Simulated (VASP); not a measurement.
A run of VASP 6.6.1:

The input POSCAR:

```
EuO
1.0
    0.0000000000      2.5238312290     -2.5238312290
    0.0000000000      2.5238312290      2.5238312290
    5.0476624580      0.0000000000      0.0000000000
Eu O
2 2
Direct
    0.0000000000      0.0000000000      0.0000000000
    0.5000000000      0.5000000000      0.5000000000
    0.0000000000      1.0000000000      0.5000000000
    0.5000000000      1.5000000000      1.0000000000
```

Contents of INCAR.step1:

```
PREC = Accurate
ENCUT = 800
ISMEAR = 0
SIGMA = 0.05
LREAL = F
LASPH = T
NELM = 200
ISPIN = 2
MAGMOM = 7 -7 0 0
LMAXMIX = 6
NBANDS = 35
GGA = PE
ALGO = Normal
EDIFF = 1E-5
LWAVE = T
LCHARG = F
GGA_COMPAT = F
```

File INCAR.step2:

```
PREC = Accurate
ENCUT = 800
EDIFF = 1E-6
ISMEAR = 0
SIGMA = 0.05
LREAL = F
LASPH = T
NELM = 200
ALGO = Normal
ISIF = 2
LWAVE = F
LCHARG = F
ISPIN = 2
MAGMOM = 7 -7 0 0
LORBIT = 11
LMAXMIX = 6
METAGGA = R2SCAN
LMIXTAU = T
NBANDS = 35
ISTART = 1
GGA_COMPAT = F
```

File KPOINTS:

```
Automatic mesh
0
Gamma
  8 8 6
```

Potentials or basis: VASP PAW PBE potentials, release 64 (Eu, O).

Run with:

```bash
$ cat potpaw_PBE.64/Eu/POTCAR potpaw_PBE.64/O/POTCAR > POTCAR
$ cp INCAR.step1 INCAR
$ mpirun -np 1 vasp_std > vasp.out
$ cp INCAR.step2 INCAR
$ mpirun -np 1 vasp_std > vasp.out
```

Hardware: 1 thread of Oxide Virtual Turin-like Processor, with other jobs on the host.

Question: How long does it take, and how much memory?

Answer: It took 55 min on 1 thread of Oxide Virtual Turin-like Processor, with other jobs on the host, peak memory 0.56 GiB. Counts: k points 60.
